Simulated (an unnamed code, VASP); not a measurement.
## One calculation of ScNb, two programs

Contents of INCAR:

```
SYSTEM = ScNb
PREC     = Accurate       ! precision mode
ENCUT    = 520            ! plane-wave cutoff, eV
EDIFF    = 1E-7           ! SCF threshold, eV
ISMEAR   = -1             ! smearing method
SIGMA    = 0.05           ! smearing width, eV
LREAL    = .FALSE.        ! projectors in reciprocal space
LASPH    = .TRUE.         ! aspherical terms in the spheres
NELM     = 100            ! most SCF steps
ALGO     = Fast           ! electronic algorithm
ISIF     = 2              ! what is computed and relaxed
LWAVE    = .FALSE.        ! write WAVECAR
LCHARG   = .TRUE.         ! write CHGCAR
GGA      = PE             ! functional
LELF     = .TRUE.         ! ELF
LVHAR    = .TRUE.       
NBANDS   = 19             ! bands
```

The input KPOINTS:

```
regular mesh
0
G
  10 10 5
  0 0 0
```

The input POSCAR:

```
ScNb
1.0
    3.0859472334      0.0000000000      0.0000000000
   -1.5429736167      2.6725086988      0.0000000000
    0.0000000000      0.0000000000      5.1057856677
Nb Sc
1 1
Direct
    0.3333333333      0.6666666667      0.5000000000
    0.0000000000      0.0000000000      0.0000000000
```

File input.yaml:

```yaml
crystal:
  lattice:
    - [3.0859472334, 0.0, 0.0]
    - [-1.5429736167, 2.6725086988, 0.0]
    - [0.0, 0.0, 5.1057856677]
  atoms:
    - { symbol: Nb, position: [0.3333333333, 0.6666666667, 0.5] }
    - { symbol: Sc, position: [0.0, 0.0, 0.0] }
hamiltonian:
  xc: pbe
  pseudopotentials: { kind: paw }
kpoints:
  mp_grid: { grid: [10, 10, 5] }
scf:
  occupations: { method: fermi_dirac, width: 0.05 }
output:
  forces: true
  stress: true
  eigenvalues: true
  write_density: true
  write_potential: true
  elf: true
  volumetric_format: npy
```

Alike in both runs: task single point; functional PBE; k mesh 10 × 10 × 5; occupations fermi-dirac, width 0.05 eV; no spin polarisation.

|  | VASP | unnamed code |
| --- | --- | --- |
| version | VASP 6.6.1 | unnamed code |
| potentials or method | VASP PAW PBE potentials, release 64 (Nb_sv, Sc_sv) | unnamed-code PAW |
| plane-wave cutoff (eV) | 520 | 420 |
| valence electrons in the cell | 24 | 24 |

The unnamed code gave:

- gap on the k mesh at the Fermi level (eV): none
- pressure (GPa): -2.1
- traceless stress, the component that is largest in VASP (GPa): -0.44

Q: What did VASP give for the same quantities?

A: gap on the k mesh at the Fermi level (eV): none; pressure (GPa): -2.1; traceless stress, the component that is largest in VASP (GPa): -0.40.

A gap of «none» marks a metal or a gap that the smearing closes. With one functional, cell and mesh, what is left measures potentials, basis and numerics.

Time and hardware:

- unnamed code: 6.9 s of wall time on 2 threads of an AMD EPYC (Zen 3), started by `dft run input.yaml --threads 2 --pin off --max-ram 5120MiB --backend cpu --events-out ev --progress --plain --runs-dir out`.

Each run was timed once on a host shared with other jobs, which can slow it. A run may also have computed things that aren't shown. The unnamed code was a development build. These times show the scale of the cost.
